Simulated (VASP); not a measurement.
## Co: single point with LDA

Co:

```
Co
1.0
     3.91574    0.00000    0.00000
    -1.95787    3.39113    0.00000
     0.00000    0.00000    2.39719
Co
3
Direct
  0.00000 0.00000 0.00000
  0.33333 0.66667 0.50000
  0.66667 0.33333 0.50000
```

This cell differs from its parent crystal: volume scaled by 1.08.

* Program: VASP 6.6.1
* Task: single point
* Functional: LDA
* Potentials or basis: VASP PAW LDA potentials, release 64 (Co)
* Cutoff: 600 eV
* k mesh: 11 × 11 × 15
* Occupations: fermi-dirac, width 0.1 eV
* Spin: no spin polarisation
* Dipole correction: no
* Further INCAR settings: ALGO = Normal; EDIFF = 1e-06; NBANDS = 20

```
Pressure : -19.3 GPa
```

Stress tensor (GPa, compression positive):
```
-19.85   0.00   0.00
  0.00 -19.85   0.00
  0.00   0.00 -18.29
```

Levels at points of the mesh, in eV from the Fermi level:
```tsv
k point	band 12	band 13	band 14	band 15	band 16	band 17
(0.00, 0.00, 0.00)	-0.95	-0.92	-0.92	0.45	0.45	7.01
```

Run time: 56 s on 1 thread of Intel Xeon 6975P-C (shared host), peak memory 0.2 GiB.

Caveat: the run has no spin polarisation. Spin polarisation is off, so any magnetic state and its effect on volume and gap are missing.
